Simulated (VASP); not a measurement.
# CsBr (P-1) in VASP: single point with PBE

Aim: the single point of CsBr with PBE.

Everything below comes from runs of VASP 6.6.1. Logs are shortened: lines on timing, memory, paths and dates and some standing lists are left out, and cuts for length are marked.

### Step 1. The cell of the first run

The typed cell holds 2 atoms: a = 4.286 Å, b = 4.355 Å, c = 4.339 Å, α = 91.29°, β = 88.85°, γ = 91.36°.

### Step 2. Single point, PBE (the cell strained at random)

Input file INCAR:

```
  PREC = Accurate
  ENCUT = 500
  EDIFF = 1E-6
  ISMEAR = -1
  SIGMA = 0.02
  LREAL = False
  LASPH = True
  NELM = 120
  ALGO = Normal
  ISIF = 2
  LWAVE = False
  LCHARG = False
  GGA = PE
  NBANDS = 15
  GGA_COMPAT = False
```

Input file KPOINTS:

```
regular mesh
0
Gamma
  4 4 4
```

Input file POSCAR:

```
CsBr
1.0
    4.2859390000     -0.0510910000      0.0430940000
   -0.0510910000      4.3540320000     -0.0485270000
    0.0430940000     -0.0485270000      4.3387570000
Cs Br
1 1
Direct
    0.0000000000      0.0000000000      0.0000000000
    0.5000000000      0.5000000000      0.5000000000
```

Potentials or basis: VASP PAW PBE potentials, release 64 (Cs_sv, Br).

Command:

```
$ cat potpaw_PBE.64/Cs_sv/POTCAR potpaw_PBE.64/Br/POTCAR > POTCAR
$ mpirun -np 1 vasp_std > vasp.out
```

OUTCAR:

```text
PREC = Accurate
   ENCUT = 500
   EDIFF = 1E-6
   ISMEAR = -1
   LREAL = False
   LASPH = True
   NELM = 120
   ISIF = 2
   GGA = PE

 ion  position               nearest neighbor table
   1  0.000  0.000  0.000-
   2  0.500  0.500  0.500-

  LATTYP: Found a triclinic cell.
 ALAT       =     4.2864601357
 B/A-ratio  =     1.4085638907
 C/A-ratio  =     1.0158970349
 COS(alpha) =     0.0007408826
 COS(beta)  =     0.0237608516
 COS(gamma) =     0.6954860906

  Lattice vectors:

 A1 = (  -4.2859390000,   0.0510910000,  -0.0430940000)
 A2 = (  -4.2428450000,   0.0025640000,   4.2956630000)
 A3 = (  -0.0510910000,   4.3540320000,  -0.0485270000)

Analysis of symmetry for initial positions (statically):
=====================================================================
 Subroutine PRICEL returns:
 Original cell was already a primitive cell.

 Routine SETGRP: Setting up the symmetry group for a
 triclinic supercell.

 Subroutine GETGRP returns: Found  2 space group operations
 (whereof  2 operations were pure point group operations)
 out of a pool of  2 trial point group operations.

The static configuration has the point symmetry S_2 .

Analysis of symmetry for dynamics (positions and initial velocities):
=====================================================================
 Subroutine PRICEL returns:
 Original cell was already a primitive cell.

 Routine SETGRP: Setting up the symmetry group for a
 triclinic supercell.

 Subroutine GETGRP returns: Found  2 space group operations
 (whereof  2 operations were pure point group operations)
 out of a pool of  2 trial point group operations.

The dynamic configuration has the point symmetry S_2 .

 Subroutine INISYM returns: Found  2 space group operations
 (whereof  2 operations are pure point group operations),
 and found     1 'primitive' translations

----------------------------------------------------------------------------------------

                                     Primitive cell

  volume of cell :      80.9368

  direct lattice vectors                    reciprocal lattice vectors
     4.285939000 -0.051091000  0.043094000     0.233376441  0.002712985 -0.002287630
    -0.051091000  4.354032000 -0.048527000     0.002712985  0.229732347  0.002542504
     0.043094000 -0.048527000  4.338757000    -0.002287630  0.002542504  0.230531916

  length of vectors
     4.286460136  4.354602142  4.339242361     0.233403421  0.229762433  0.230557285

  position of ions in fractional coordinates (direct lattice)
     0.000000000  0.000000000  0.000000000
     0.500000000  0.500000000  0.500000000

  ion indices of the primitive-cell ions
   primitive index   ion index
                 1           1
                 2           2

----------------------------------------------------------------------------------------

 KPOINTS: regular mesh

Automatic generation of k-mesh.
 Grid dimensions read from file:
 generate k-points for:    4    4    4

 Generating k-lattice:

  Cartesian coordinates                     Fractional coordinates (reciprocal lattice)
     0.058344110  0.000678246 -0.000571908     0.250000000  0.000000000  0.000000000
     0.000678246  0.057433087  0.000635626     0.000000000  0.250000000 -0.000000000
    -0.000571908  0.000635626  0.057632979     0.000000000 -0.000000000  0.250000000

  Length of vectors
     0.058350855  0.057440608  0.057639321

  Shift w.r.t. Gamma in fractional coordinates (k-lattice)
     0.000000000  0.000000000  0.000000000

 Subroutine IBZKPT returns following result:
 ===========================================

 Found     36 irreducible k-points:

 Following reciprocal coordinates:
            Coordinates               Weight
  0.000000  0.000000  0.000000      1.000000
  0.250000  0.000000  0.000000      2.000000
  0.500000  0.000000  0.000000      1.000000
 -0.000000  0.250000 -0.000000      2.000000
  0.250000  0.250000  0.000000      2.000000
  0.500000  0.250000  0.000000      2.000000
[... 16 lines left out ...]
  0.000000 -0.250000  0.250000      2.000000
  0.250000 -0.250000  0.250000      2.000000
 [... further k-points ...]
   k-points           NKPTS =     36   k-points in BZ     NKDIM =     36   number of bands    NBANDS=     15
   number of dos      NEDOS =    301   number of ions     NIONS =      2
   total plane-waves  NPLWV =  32768
   dimension x,y,z NGX =    32 NGY =   32 NGZ =   32
   dimension x,y,z NGXF=    64 NGYF=   64 NGZF=   64
   ions per type =               1   1
   NGX,Y,Z   is equivalent  to a cutoff of  12.41, 12.22, 12.26 a.u.
   NGXF,Y,Z  is equivalent  to a cutoff of  24.82, 24.43, 24.52 a.u.
 SYSTEM =  unknown system
   PREC   = accura    normal or accurate (medium, high low for compatibility)
   ISTART =      0    job   : 0-new  1-cont  2-samecut
   ICHARG =      2    charge: 1-file 2-atom 10-const
   ISPIN  =      1    spin polarized calculation?
   LNONCOLLINEAR =      F non collinear calculations
   LSORBIT =      F    spin-orbit coupling
   LASPH  =      T    aspherical Exc in radial PAW
   ENCUT  =  500.0 eV  36.75 Ry    6.06 a.u.   7.82  7.94  7.91*2*pi/ulx,y,z
   NELM   =    120;   NELMIN=  2; NELMDL= -5     # of ELM steps
   EDIFF  = 0.1E-05   stopping-criterion for ELM
   LREAL  =      F    real-space projection
   EDIFFG = 0.1E-04   stopping-criterion for IOM
   NSW    =      0    number of steps for IOM
   IBRION =     -1    ionic relax: 0-MD 1-quasi-New 2-CG
   NFREE  =      0    steps in history (QN), initial steepest desc. (CG)
   ISIF   =      2    stress and relaxation
   ISYM   =      2    0-nonsym 1-usesym 2-fastsym
   POTIM  = 0.5000    time-step for ionic-motion
   TEBEG  =    0.0;   TEEND  =   0.0 temperature during run
   PSTRESS=    0.0 pullay stress
   NELECT =      16.0000    total number of electrons
   NUPDOWN=      -1.0000    fix difference up-down
   EMIN   =  10.00;   EMAX   =-10.00  energy-range for DOS
   EFERMI =   0.00;   METHOD = LEGACY
   ISMEAR =    -1;   SIGMA  =   0.02  broadening in eV -4-tet -1-fermi 0-gaus
   EFERMI_NEDOS =   21; number of points for ismear=-14 and -15
   IALGO  =     38    algorithm
   IMIX   =      4    mixing-type and parameters
     AMIX     =   0.40;   BMIX     =  1.00
     AMIX_MAG =   1.60;   BMIX_MAG =  1.00
  volume/ion in A,a.u.               =      40.47       273.09
  Fermi-wavevector in a.u.,A,eV,Ry     =   0.953673  1.802181 12.374397  0.909493
  Thomas-Fermi vector in A             =   2.082350
   LORBIT       =      0    0 simple, 1 ext, 2 COOP (PROOUT), +10 PAW based schemes
   GGA     = PE    functional components
   LHFCALC =     F    Hartree Fock is set to
   AEXX    =    0.0000 exact exchange contribution
   IVDW    =     0    specifies the selected vdW correction
   LEPSILON=     F    determine dielectric tensor
   LRPA    =     F    only Hartree local field effects (RPA)
 non-spin polarized calculation
  energy-cutoff  :      500.00
  volume of cell :       80.94
 maximum number of plane-waves:      2073
   NGX = 15   NGY = 15   NGZ = 15

 number of electron      16.0000001 magnetization

 Free energy of the ion-electron system (eV)
  ---------------------------------------------------
  ext. energy  EPLUGINS =         0.00000000
  ---------------------------------------------------
  free energy    TOTEN  =        -6.01260369 eV

  energy without entropy =       -6.01260369  energy(sigma->0) =       -6.01260369

 E-fermi :   0.0429     XC(G=0):  -7.9508

 val. band max:       -0.3931978340   @ k =   0.0000   0.5000   0.5000
 cond. band min:       3.9760330039   @ k =   0.0000   0.0000   0.0000
 fundamental gap:      4.3692308379
 Fermi energy:         0.0428682457

 k-point     1 :       0.0000    0.0000    0.0000
  band No.  band energies     occupation
      1     -20.2496      2.00000
      2     -12.7658      2.00000
      3      -6.8716      2.00000
      4      -6.8595      2.00000
      5      -6.8330      2.00000
      6      -0.4616      2.00000
      7      -0.4480      2.00000
      8      -0.4036      2.00000
      9       3.9760      0.00000
     10       4.4961      0.00000
     11       4.5276      0.00000
     12       8.4752      0.00000
     13       8.5594      0.00000
     14       8.7461      0.00000
     15      11.4969      0.00000

 k-point     2 :       0.2500    0.0000    0.0000
  band No.  band energies     occupation
      1     -20.2237      2.00000
      2     -12.7678      2.00000
      3      -7.0544      2.00000
      4      -6.8184      2.00000
      5      -6.8074      2.00000
      6      -1.1462      2.00000
      7      -0.5646      2.00000
      8      -0.5304      2.00000
      9       4.8877      0.00000
     10       5.2590      0.00000
     11       5.7702      0.00000
     12       8.3151      0.00000
     13       8.3563      0.00000
     14       8.8286      0.00000
     15       9.4241      0.00000

 k-point     3 :       0.5000    0.0000    0.0000
  band No.  band energies     occupation
      1     -20.1974      2.00000
      2     -12.7720      2.00000
      3      -7.2467      2.00000
      4      -6.7637      2.00000
      5      -6.7568      2.00000
      6      -1.7078      2.00000
      7      -0.6796      2.00000
      8      -0.6104      2.00000
      9       5.5220      0.00000
     10       6.7844      0.00000
     11       7.1976      0.00000
     12       7.8829      0.00000
     13       8.1864      0.00000
     14       8.3863      0.00000
     15       9.2598      0.00000

 k-point     4 :      -0.0000    0.2500   -0.0000
  band No.  band energies     occupation
      1     -20.2274      2.00000
      2     -12.7732      2.00000
      3      -7.0418      2.00000
      4      -6.8151      2.00000
      5      -6.7918      2.00000
      6      -1.1639      2.00000
      7      -0.5518      2.00000
      8      -0.4905      2.00000
      9       4.8870      0.00000
     10       5.2362      0.00000
     11       5.6783      0.00000
     12       8.3459      0.00000
     13       8.4117      0.00000
     14       8.9315      0.00000
     15       9.3775      0.00000
[... 307 lines left out ...]
 k-point    22 :      -0.2500    0.5000    0.2500
  band No.  band energies     occupation
      1     -20.1629      2.00000
      2     -12.6813      2.00000
      3      -7.2981      2.00000
      4      -7.0814      2.00000
      5      -7.0119      2.00000
      6      -1.2559      2.00000
      7      -1.1118      2.00000
      8      -0.7377      2.00000
      9       6.1433      0.00000
     10       6.3799      0.00000
     11       6.5935      0.00000
     12       7.4261      0.00000
     13       8.0489      0.00000
     14       8.9903      0.00000
     15      10.8056      0.00000

 k-point    23 :       0.0000   -0.2500    0.2500
  band No.  band energies     occupation
      1     -20.2062      2.00000
      2     -12.7474      2.00000
      3      -7.1372      2.00000
      4      -7.0100      2.00000
      5      -6.7566      2.00000
      6      -1.1800      2.00000
      7      -0.7600      2.00000
      8      -0.4807      2.00000
      9       5.2159      0.00000
     10       5.6489      0.00000
     11       6.4449      0.00000
     12       7.5535      0.00000
     13       7.9689      0.00000
     14       8.6200      0.00000
     15       9.7725      0.00000

 k-point    24 :       0.2500   -0.2500    0.2500
  band No.  band energies     occupation
      1     -20.1833      2.00000
      2     -12.7109      2.00000
      3      -7.0717      2.00000
      4      -7.0633      2.00000
      5      -7.0181      2.00000
      6      -0.9723      2.00000
      7      -0.9620      2.00000
      8      -0.9530      2.00000
      9       6.3933      0.00000
     10       6.4990      0.00000
     11       6.5257      0.00000
     12       6.8906      0.00000
     13       7.4760      0.00000
     14       7.4921      0.00000
     15      11.8529      0.00000

 [... further k-points ...]

------------------------ aborting loop because EDIFF is reached ----------------------------------------

  FORCE on cell =-STRESS in cart. coord.  units (eV):
  Direction    XX          YY          ZZ          XY          YZ          ZX
  --------------------------------------------------------------------------------------
  -------------------------------------------------------------------------------------
  Total        0.4544891      0.2733009      0.3138207      0.0690431      0.0660407     -0.0539518
  in kB        8.9968044      5.4101077      6.2122126      1.3667376      1.3073046     -1.0679992
  external PRESSURE =       6.8730416 kB  Pullay stress =       0.0000000 kB

 VOLUME and BASIS-vectors are now :
 -----------------------------------------------------------------------------
  energy-cutoff  :      500.00
  volume of cell :       80.94
      direct lattice vectors                 reciprocal lattice vectors
     4.285939000 -0.051091000  0.043094000     0.233376441  0.002712985 -0.002287630
    -0.051091000  4.354032000 -0.048527000     0.002712985  0.229732347  0.002542504
     0.043094000 -0.048527000  4.338757000    -0.002287630  0.002542504  0.230531916

 POSITION                                       TOTAL-FORCE (eV/Angst)
 -----------------------------------------------------------------------------------
      0.00000      0.00000      0.00000         0.000000      0.000000     -0.000000
      2.13897      2.12721      2.16666        -0.000000     -0.000000      0.000000
 -----------------------------------------------------------------------------------
    total drift:                                0.000000      0.000000     -0.000000

  FREE ENERGIE OF THE ION-ELECTRON SYSTEM (eV)
  ---------------------------------------------------
  free  energy   TOTEN  =        -6.0126036892 eV

  energy  without entropy=       -6.0126036892  energy(sigma->0) =       -6.01260369
```

It took 20 s on 1 thread of Intel Xeon Platinum 8375C at 2.90GHz (Ice Lake), shared host; peak memory 0.19 GiB.

What came out:

```
Free energy            : -6.0126 eV
Pressure               : 0.7 GPa
Band gap on the k mesh : 4.37 eV (least direct gap 4.38 eV)
```

Stress tensor (GPa, compression positive):
```
 0.90  0.14 -0.11
 0.14  0.54  0.13
-0.11  0.13  0.62
```

Caveat: the cell differs from its parent crystal (the cell strained at random); spin-orbit coupling is left out, which moves the levels of the heavy elements.
